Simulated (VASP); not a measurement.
Here is a VASP 6.6.1 calculation.

Contents of INCAR:

```
ALGO = Fast
EDIFF = 1E-7
ENCUT = 520
GGA = PE
ISIF = 2
ISMEAR = -1
ISPIN = 2
LASPH = T
LCHARG = F
LMAXMIX = 6
LORBIT = 11
LREAL = F
LWAVE = F
MAGMOM = 0 1 0 0
NBANDS = 26
NELM = 150
PREC = Accurate
SIGMA = 0.05
```

Contents of KPOINTS:

```
k-points
0
Gamma
  7 7 7
```

File POSCAR:

```
LaNiC2
1.0
    3.9699776331      0.0000000000      0.0000000000
    0.0000000000      2.2541717776      3.0391974591
    0.0000000000     -2.2541717776      3.0391974591
La Ni C
1 1 2
Direct
    0.0000000000      0.0005396900      0.0005396900
    0.5000000000      0.6115784400      0.6115784400
    0.5000000000      0.1518024500      0.4510784200
    0.5000000000      0.4510784200      0.1518024500
```

Potentials or basis: VASP PAW PBE potentials, release 64 (La, Ni, C).

Run with:

```console
$ cat potpaw_PBE.64/La/POTCAR potpaw_PBE.64/Ni/POTCAR potpaw_PBE.64/C/POTCAR > POTCAR
$ mpirun -np 1 vasp_std > vasp.out
```

Problem. Estimate the net moment.

Solution. -0.01 μB per cell.

Problem. Estimate the largest force.

Solution. 0.486 eV/Å.

Problem. What does it give for the pressure?

Solution. 4.9 GPa.

Stress tensor (GPa, compression positive):
```
2.66 0.00 0.00
0.00 7.29 0.00
0.00 0.00 4.77
```

Caveat: the cell stands under pressure.

The PBE single point behind this (4 atoms in its input) needed 7 min (wall time) on one MPI rank of Intel Xeon 6975P-C (Granite Rapids). The host was shared, so the time is rough.
